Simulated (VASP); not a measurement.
A run of VASP 6.6.1 is set up as follows.

The input INCAR:

```
PREC = Accurate
ENCUT = 500
EDIFF = 1E-7
ISMEAR = 0
SIGMA = 0.2
LREAL = False
LASPH = True
NELM = 120
ALGO = Normal
ISIF = 3
LWAVE = False
LCHARG = False
GGA = PE
IBRION = 2
NSW = 36
EDIFFG = -0.08
GGA_COMPAT = False
NELMIN = 4
```

KPOINTS

```
regular mesh
0
Gamma
  5 5 4
```

File POSCAR:

```
Zr3W
1.0
    4.4471038700      0.0000000000      0.0000000000
   -2.2235519400      3.8513049300      0.0000000000
    0.0000000000      0.0000000000      4.5858827900
Zr W
3 1
Direct
    0.3333333300      0.6666666700      0.5000000000
    0.6666666700      0.3333333300      0.5000000000
    0.0000000000      0.0000000000      0.0000000000
    0.0000000000      0.0000000000      0.5000000000
```

Potentials or basis: VASP PAW PBE potentials, release 64 (Zr_sv, W_sv).

The run is started by

```bash
$ cat potpaw_PBE.64/Zr_sv/POTCAR potpaw_PBE.64/W_sv/POTCAR > POTCAR
$ mpirun -np 1 vasp_std > vasp.out
```

Problem. What does it give for the space group after relaxing (to 0.1 Å)?

Solution. P6/mmm (No. 191).

Problem. Predict the relaxed cell.

Solution. a = 4.969 Å, b = 4.969 Å, c = 5.018 Å, α = 90.00°, β = 90.00°, γ = 120.00°.

Stress tensor (GPa, compression positive):
```
-0.06  0.00  0.00
 0.00 -0.06  0.00
 0.00  0.00 -0.27
```

Time and hardware: the PBE cell relaxation behind this (4 atoms in its input) needed 2.8 min of wall time on one MPI rank of Intel Xeon 8259CL. The host was shared with other jobs.
